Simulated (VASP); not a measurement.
# Al15BN16 (a cell with a defect) in VASP: relaxation of the atoms with PBE

Aim: the relaxation of the atoms of Al15BN16 (a cell with a defect) with PBE.

Program: VASP 6.6.1. These are calculated values, not measurements. Logs are shortened: lines on timing, memory, paths and dates and some standing lists are left out, and cuts for length are marked.

## Step 1: The cell of the first run

The cell holds a defect, 32 atoms: a = 6.226 Å, b = 6.226 Å, c = 9.962 Å, α = 90.00°, β = 90.00°, γ = 120.00°.

## Step 2: Relaxation of the atoms, PBE

Contents of INCAR:

```
ALGO = Normal
EDIFF = 1E-6
EDIFFG = -0.03
ENCUT = 520
GGA = PE
IBRION = 2
ISIF = 2
ISMEAR = -1
KPAR = 2
LASPH = T
LCHARG = F
LREAL = Auto
LWAVE = F
NELM = 80
NSW = 60
PREC = Accurate
SIGMA = 0.01
```

Contents of KPOINTS:

```
k-points
0
Gamma
  4 4 2
```

Contents of POSCAR:

```
Al15BN16
1.0
    6.2260000000      0.0000000000      0.0000000000
   -3.1130000000      5.3918741640      0.0000000000
    0.0000000000      0.0000000000      9.9620000000
B Al N
1 15 16
Direct
    0.1666666666      0.3333333334      0.0000000000
    0.1666666666      0.3333333334      0.5000000000
    0.1666666666      0.8333333334      0.0000000000
    0.1666666666      0.8333333334      0.5000000000
    0.6666666666      0.3333333334      0.0000000000
    0.6666666666      0.3333333334      0.5000000000
    0.6666666666      0.8333333334      0.0000000000
    0.6666666666      0.8333333334      0.5000000000
    0.3333333334      0.1666666666      0.2500000000
    0.3333333334      0.1666666666      0.7500000000
    0.3333333334      0.6666666666      0.2500000000
    0.3333333334      0.6666666666      0.7500000000
    0.8333333334      0.1666666666      0.2500000000
    0.8333333334      0.1666666666      0.7500000000
    0.8333333334      0.6666666666      0.2500000000
    0.8333333334      0.6666666666      0.7500000000
    0.1666666666      0.3333333334      0.1900000000
    0.1666666666      0.3333333334      0.6900000000
    0.1666666666      0.8333333334      0.1900000000
    0.1666666666      0.8333333334      0.6900000000
    0.6666666666      0.3333333334      0.1900000000
    0.6666666666      0.3333333334      0.6900000000
    0.6666666666      0.8333333334      0.1900000000
    0.6666666666      0.8333333334      0.6900000000
    0.3333333334      0.1666666666      0.4400000000
    0.3333333334      0.1666666666      0.9400000000
    0.3333333334      0.6666666666      0.4400000000
    0.3333333334      0.6666666666      0.9400000000
    0.8333333334      0.1666666666      0.4400000000
    0.8333333334      0.1666666666      0.9400000000
    0.8333333334      0.6666666666      0.4400000000
    0.8333333334      0.6666666666      0.9400000000
```

Potentials or basis: VASP PAW PBE potentials, release 64 (B, Al, N).

Launch:

```bash
cat potpaw_PBE.64/B/POTCAR potpaw_PBE.64/Al/POTCAR potpaw_PBE.64/N/POTCAR > POTCAR
mpirun -np 2 vasp_std > vasp.out
```

OUTCAR:

```text
EDIFF = 1E-6
   EDIFFG = -0.03
   ENCUT = 520
   GGA = PE
   IBRION = 2
   ISIF = 2
   ISMEAR = -1
   LASPH = T
   LREAL = Auto
   NELM = 80
   NSW = 60
   PREC = Accurate

 ion  position               nearest neighbor table
   1  0.167  0.333  0.000-  17 1.89  30 1.89  28 1.89  26 1.89
   2  0.167  0.333  0.500-  18 1.89  29 1.89  27 1.89  25 1.89  13 3.07  14 3.07  11 3.07  12 3.07
                             9 3.07  10 3.07   6 3.11   6 3.11   8 3.11   4 3.11   4 3.11   8 3.11
   3  0.167  0.833  0.000-  19 1.89  32 1.89  26 1.89  28 1.89  15 3.07  16 3.07   9 3.07  10 3.07
                            11 3.07  12 3.07   7 3.11   7 3.11   5 3.11   5 3.11
   4  0.167  0.833  0.500-  20 1.89  31 1.89  25 1.89  27 1.89  15 3.07  16 3.07   9 3.07  10 3.07
                            11 3.07  12 3.07   8 3.11   8 3.11   2 3.11   2 3.11   6 3.11   6 3.11
   5  0.667  0.333  0.000-  21 1.89  26 1.89  32 1.89  30 1.89   9 3.07  10 3.07  15 3.07  16 3.07
                            13 3.07  14 3.07   3 3.11   7 3.11   7 3.11   3 3.11
   6  0.667  0.333  0.500-  22 1.89  25 1.89  31 1.89  29 1.89   9 3.07  10 3.07  15 3.07  16 3.07
                            13 3.07  14 3.07   2 3.11   2 3.11   8 3.11   8 3.11   4 3.11   4 3.11
   7  0.667  0.833  0.000-  23 1.89  28 1.89  30 1.89  32 1.89  11 3.07  12 3.07  13 3.07  14 3.07
                            15 3.07  16 3.07   3 3.11   3 3.11   5 3.11   5 3.11
   8  0.667  0.833  0.500-  24 1.89  27 1.89  29 1.89  31 1.89  11 3.07  12 3.07  13 3.07  14 3.07
                            15 3.07  16 3.07   4 3.11   4 3.11   6 3.11   6 3.11   2 3.11   2 3.11
   9  0.333  0.167  0.250-  25 1.89  21 1.89  19 1.89  17 1.89   5 3.07   6 3.07   3 3.07   4 3.07
                             2 3.07  13 3.11  13 3.11  15 3.11  11 3.11  11 3.11  15 3.11
[... 16 lines left out ...]
  19  0.167  0.833  0.190-   3 1.89  15 1.89   9 1.89  11 1.89
  20  0.167  0.833  0.690-   4 1.89  16 1.89  10 1.89  12 1.89
  21  0.667  0.333  0.190-   5 1.89   9 1.89  15 1.89  13 1.89
  22  0.667  0.333  0.690-   6 1.89  10 1.89  16 1.89  14 1.89
[... 8 lines left out ...]
  31  0.833  0.667  0.440-  15 1.89   4 1.89   6 1.89   8 1.89
  32  0.833  0.667  0.940-  16 1.89   3 1.89   5 1.89   7 1.89

  LATTYP: Found a hexagonal cell.
 ALAT       =     6.2260000000
 C/A-ratio  =     1.6000642467

  Lattice vectors:

 A1 = (   6.2260000000,   0.0000000000,   0.0000000000)
 A2 = (  -3.1130000000,   5.3918741640,   0.0000000000)
 A3 = (   0.0000000000,   0.0000000000,   9.9620000000)

Analysis of symmetry for initial positions (statically):
=====================================================================
 Subroutine PRICEL returns:
 Original cell was already a primitive cell.

 Routine SETGRP: Setting up the symmetry group for a
 hexagonal supercell.

 Subroutine GETGRP returns: Found  6 space group operations
 (whereof  2 operations were pure point group operations)
 out of a pool of 24 trial point group operations.

The static configuration has the point symmetry C_1h.
 The point group associated with its full space group is C_3v.

Analysis of symmetry for dynamics (positions and initial velocities):
=====================================================================
 Subroutine PRICEL returns:
 Original cell was already a primitive cell.

 Routine SETGRP: Setting up the symmetry group for a
 hexagonal supercell.

 Subroutine GETGRP returns: Found  6 space group operations
 (whereof  2 operations were pure point group operations)
 out of a pool of 24 trial point group operations.

The dynamic configuration has the point symmetry C_1h.
 The point group associated with its full space group is C_3v.

 Subroutine INISYM returns: Found  6 space group operations
 (whereof  2 operations are pure point group operations),
 and found     1 'primitive' translations

----------------------------------------------------------------------------------------

                                     Primitive cell

  volume of cell :     334.4224

  direct lattice vectors                    reciprocal lattice vectors
     6.226000000  0.000000000  0.000000000     0.160616768  0.092732134  0.000000000
    -3.113000000  5.391874164  0.000000000     0.000000000  0.185464269  0.000000000
     0.000000000  0.000000000  9.962000000     0.000000000  0.000000000  0.100381450

  length of vectors
     6.226000000  6.226000000  9.962000000     0.185464269  0.185464269  0.100381450

  position of ions in fractional coordinates (direct lattice)
     0.166666667  0.333333333  0.000000000
     0.166666667  0.333333333  0.500000000
[... 93 lines left out ...]
            Coordinates               Weight
  0.000000  0.000000  0.000000      1.000000
  0.250000  0.000000  0.000000      6.000000
  0.500000  0.000000  0.000000      3.000000
  0.250000  0.250000  0.000000      6.000000
  0.000000  0.000000  0.500000      1.000000
  0.250000  0.000000  0.500000      6.000000
  0.500000  0.000000  0.500000      3.000000
  0.250000  0.250000  0.500000      6.000000
   k-points           NKPTS =      8   k-points in BZ     NKDIM =      8   number of bands    NBANDS=     81
   number of dos      NEDOS =    301   number of ions     NIONS =     32
   total plane-waves  NPLWV = 184320
   dimension x,y,z NGX =    48 NGY =   48 NGZ =   80
   dimension x,y,z NGXF=    96 NGYF=   96 NGZF=  160
   ions per type =               1  15  16
   NGX,Y,Z   is equivalent  to a cutoff of  12.82, 12.82, 13.35 a.u.
   NGXF,Y,Z  is equivalent  to a cutoff of  25.63, 25.63, 26.70 a.u.
 SYSTEM =  unknown system
   PREC   = accura    normal or accurate (medium, high low for compatibility)
   ISTART =      0    job   : 0-new  1-cont  2-samecut
   ICHARG =      2    charge: 1-file 2-atom 10-const
   ISPIN  =      1    spin polarized calculation?
   LNONCOLLINEAR =      F non collinear calculations
   LSORBIT =      F    spin-orbit coupling
   LASPH  =      T    aspherical Exc in radial PAW
   ENCUT  =  520.0 eV  38.22 Ry    6.18 a.u.  11.58 11.58 18.52*2*pi/ulx,y,z
   NELM   =     80;   NELMIN=  2; NELMDL= -5     # of ELM steps
   EDIFF  = 0.1E-05   stopping-criterion for ELM
   LREAL  =      T    real-space projection
   EDIFFG = -.3E-01   stopping-criterion for IOM
   NSW    =     60    number of steps for IOM
   IBRION =      2    ionic relax: 0-MD 1-quasi-New 2-CG
   NFREE  =      1    steps in history (QN), initial steepest desc. (CG)
   ISIF   =      2    stress and relaxation
   ISYM   =      2    0-nonsym 1-usesym 2-fastsym
   POTIM  = 0.5000    time-step for ionic-motion
   TEBEG  =    0.0;   TEEND  =   0.0 temperature during run
   PSTRESS=    0.0 pullay stress
   NELECT =     128.0000    total number of electrons
   NUPDOWN=      -1.0000    fix difference up-down
   EMIN   =  10.00;   EMAX   =-10.00  energy-range for DOS
   EFERMI =   0.00;   METHOD = LEGACY
   ISMEAR =    -1;   SIGMA  =   0.01  broadening in eV -4-tet -1-fermi 0-gaus
   EFERMI_NEDOS =   21; number of points for ismear=-14 and -15
   IALGO  =     38    algorithm
   IMIX   =      4    mixing-type and parameters
     AMIX     =   0.40;   BMIX     =  1.00
     AMIX_MAG =   1.60;   BMIX_MAG =  1.00
  volume/ion in A,a.u.               =      10.45        70.52
  Fermi-wavevector in a.u.,A,eV,Ry     =   1.188629  2.246183 19.222843  1.412839
  Thomas-Fermi vector in A             =   2.324754
   LORBIT       =      0    0 simple, 1 ext, 2 COOP (PROOUT), +10 PAW based schemes
   GGA     = PE    functional components
   LHFCALC =     F    Hartree Fock is set to
   AEXX    =    0.0000 exact exchange contribution
   IVDW    =     0    specifies the selected vdW correction
   LEPSILON=     F    determine dielectric tensor
   LRPA    =     F    only Hartree local field effects (RPA)
 conjugate gradient relaxation of ions
 non-spin polarized calculation
  energy-cutoff  :      520.00
  volume of cell :      334.42
 maximum number of plane-waves:      9043
 NGX is ok and might be reduce to    48

--------------------------------------- Ionic step        1  -------------------------------------------

 number of electron     127.9999975 magnetization

 Free energy of the ion-electron system (eV)
  ---------------------------------------------------
  ext. energy  EPLUGINS =         0.00000000
  ---------------------------------------------------
  free energy    TOTEN  =      -237.53119951 eV

  energy without entropy =     -237.53119951  energy(sigma->0) =     -237.53119951

------------------------ aborting loop because EDIFF is reached ----------------------------------------

  FORCE on cell =-STRESS in cart. coord.  units (eV):
  Direction    XX          YY          ZZ          XY          YZ          ZX
  --------------------------------------------------------------------------------------
  -------------------------------------------------------------------------------------
  Total       -3.5804477     -3.5804477      1.2403832      0.0000000      0.0000000     -0.0000000
  in kB      -17.1534908    -17.1534908      5.9425256      0.0000000      0.0000000     -0.0000000
  external PRESSURE =      -9.4548187 kB  Pullay stress =       0.0000000 kB
[... 179 lines left out ...]
  FREE ENERGIE OF THE ION-ELECTRON SYSTEM (eV)
  ---------------------------------------------------
  free  energy   TOTEN  =      -238.5911508079 eV

  energy  without entropy=     -238.5911508079  energy(sigma->0) =     -238.59115081

[... ionic steps 4 to 11 ...]

--------------------------------------- Ionic step       12  -------------------------------------------

 number of electron     127.9999992 magnetization

------------------------ aborting loop because EDIFF is reached ----------------------------------------
[... 127 lines left out ...]
--------------------------------------- Ionic step       14  -------------------------------------------

 number of electron     127.9999993 magnetization

 Free energy of the ion-electron system (eV)
  ---------------------------------------------------
  ext. energy  EPLUGINS =         0.00000000
  ---------------------------------------------------
  free energy    TOTEN  =      -238.77290336 eV

  energy without entropy =     -238.77290336  energy(sigma->0) =     -238.77290336

 E-fermi :   6.1737     XC(G=0): -10.8678

 val. band max:        5.9451162619   @ k =   0.0000   0.0000   0.0000
 cond. band min:       9.6173419988   @ k =   0.0000   0.0000   0.0000
 fundamental gap:      3.6722257368
 Fermi energy:         6.1737245104

 k-point     1 :       0.0000    0.0000    0.0000
  band No.  band energies     occupation
      1      -9.3395      2.00000
      2      -8.5048      2.00000
      3      -8.3472      2.00000
      4      -7.5210      2.00000
      5      -7.2590      2.00000
      6      -7.2590      2.00000
[... 621 lines left out ...]
     75      12.9288      0.00000
     76      13.3070      0.00000
 [bands above 76 left out]

------------------------ aborting loop because EDIFF is reached ----------------------------------------

  FORCE on cell =-STRESS in cart. coord.  units (eV):
  Direction    XX          YY          ZZ          XY          YZ          ZX
  --------------------------------------------------------------------------------------
  -------------------------------------------------------------------------------------
  Total       -5.5034994     -5.5034994     -4.4698603      0.0000000      0.0000000      0.0000000
  in kB      -26.3665982    -26.3665982    -21.4145586      0.0000000      0.0000000      0.0000000
  external PRESSURE =     -24.7159183 kB  Pullay stress =       0.0000000 kB
[... 47 lines left out ...]
  FREE ENERGIE OF THE ION-ELECTRON SYSTEM (eV)
  ---------------------------------------------------
  free  energy   TOTEN  =      -238.7729033606 eV

  energy  without entropy=     -238.7729033606  energy(sigma->0) =     -238.77290336

 reached required accuracy - stopping structural energy minimisation
```

It took 28 min on 2 MPI ranks of Intel Xeon Platinum 8488C (Sapphire Rapids), shared host; peak memory 0.55 GiB.

Results:

- Free energy: -238.7729 eV
- Energy gained by relaxing: 38.8 meV/atom
- Ionic steps: 14
- Pressure after relaxing: -2.5 GPa
- Largest force after relaxing: 0.026 eV/Å
- Band gap on the k mesh: 3.67 eV

Forces in eV/Å, atoms in the order of the input:
```
B    0.000  0.000 -0.002
Al   0.000  0.000 -0.001
Al   0.001  0.001  0.001
Al   0.005  0.003  0.006
Al   0.000 -0.002  0.001
Al   0.000 -0.006  0.006
Al  -0.001  0.001  0.001
Al  -0.005  0.003  0.006
Al   0.001 -0.001  0.001
Al   0.005 -0.003  0.002
Al   0.000  0.001  0.001
Al   0.000  0.005  0.002
Al  -0.001 -0.001  0.001
Al  -0.005 -0.003  0.002
Al   0.000  0.000 -0.006
Al   0.000  0.000 -0.026
N    0.000  0.000 -0.001
N    0.000  0.000 -0.008
N    0.000  0.000  0.005
N    0.006  0.003 -0.003
N    0.000  0.000  0.005
N    0.000 -0.007 -0.003
N    0.000  0.000  0.005
N   -0.006  0.003 -0.003
N    0.003 -0.002  0.001
N    0.001 -0.001 -0.001
N    0.000  0.004  0.001
N    0.000  0.001 -0.001
N   -0.003 -0.002  0.001
N   -0.001 -0.001 -0.001
N    0.000  0.000  0.012
N    0.000  0.000 -0.004
```

The path:
```tsv
step	energy change (eV)	largest force (eV/Å)	pressure (GPa)
1	0.0000	2.6432	-0.95
2	-0.9818	1.0424	-2.12
3	-1.0600	0.8264	-2.21
4	-1.1744	0.4731	-2.51
5	-1.1848	0.3592	-2.46
6	-1.2265	0.2261	-2.47
7	-1.2275	0.2561	-2.47
8	-1.2379	0.1234	-2.46
9	-1.2381	0.0993	-2.46
10	-1.2408	0.0697	-2.46
11	-1.2408	0.0705	-2.46
12	-1.2415	0.0314	-2.47
13	-1.2415	0.0323	-2.47
14	-1.2417	0.0262	-2.47
```

Final structure:
```
B Al N
1.0
     6.22600    0.00000    0.00000
    -3.11300    5.39187    0.00000
     0.00000    0.00000    9.96200
B Al N
1 15 16
Direct
  0.16667 0.33333 0.00593
  0.16667 0.33333 0.49869
  0.16206 0.83103 0.00033
  0.16884 0.83442 0.49927
  0.66897 0.33794 0.00033
  0.66558 0.33115 0.49927
  0.66897 0.83103 0.00033
  0.66558 0.83442 0.49927
  0.33194 0.16806 0.24311
  0.32998 0.17002 0.75442
  0.33194 0.66388 0.24311
  0.32998 0.65995 0.75442
  0.83612 0.16806 0.24311
  0.84005 0.17002 0.75442
  0.83333 0.66667 0.25132
  0.83333 0.66667 0.74926
  0.16667 0.33333 0.16878
  0.16667 0.33333 0.68800
  0.16490 0.83245 0.19019
  0.16993 0.83497 0.69328
  0.66755 0.33510 0.19019
  0.66503 0.33007 0.69328
  0.66755 0.83245 0.19019
  0.66503 0.83497 0.69328
  0.33231 0.16769 0.43636
  0.31776 0.18224 0.94833
  0.33231 0.66462 0.43636
  0.31776 0.63553 0.94833
  0.83538 0.16769 0.43636
  0.86447 0.18224 0.94833
  0.83333 0.66667 0.44289
  0.83333 0.66667 0.93922
```
